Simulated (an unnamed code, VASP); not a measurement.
## TiO2 in VASP and in the unnamed code

```
CELL_PARAMETERS angstrom
-1.89210 1.89210 4.75730
1.89210 -1.89210 4.75730
1.89210 1.89210 -4.75730
ATOMIC_POSITIONS crystal
Ti 0.00000 0.00000 0.00000
Ti 0.75000 0.25000 0.50000
O 0.20879 0.20879 0.00000
O 0.95879 0.45879 0.50000
O 0.54121 0.04121 0.50000
O 0.79121 0.79121 0.00000
```

Alike in both runs: functional PBE; k mesh 10 × 10 × 10; occupations gaussian, width 0.02 eV; no spin polarisation.

The unnamed code relaxed the structure, and its values are those at the end. VASP's run is a single point on that final structure, the one shown.

```csv
,VASP,unnamed code
version,VASP 6.6.1,unnamed code
potentials or method,"VASP PAW PBE potentials, release 64 (Ti_sv, O)","scalar-relativistic, plane waves, PAW"
plane-wave cutoff (eV),600,420
valence electrons in the cell,48,48
```

```tsv
	VASP	unnamed code	unnamed code less VASP
gap on the k mesh at the Fermi level (eV)	2.09	2.11	+0.024
least direct gap on the mesh (eV)	2.44	2.46	+0.021
pressure (GPa)	5.3	4.8	-0.49
rms of the force components (eV/Å)	0.010	0.001	-0.0095
```

The unnamed code's warnings: stress scf threshold loose.

Time and hardware:

|  | VASP | unnamed code |
| --- | --- | --- |
| wall time | not given | 14 s |
| run on | 1 core | 4 threads |
| processor | virtual AMD Turin | Intel Xeon at 2.7 GHz |
| launch command | `mpirun -np 1 vasp_std > vasp.out` | `dft run input.yaml --threads 4 --pin off --max-ram 10240MiB --backend cpu --events-out ev --progress --plain --runs-dir out` |

Each time is that of a single run on a shared host, so it is rough. The unnamed code's time covers its whole relaxation, of 4 steps. The unnamed code was a development build.
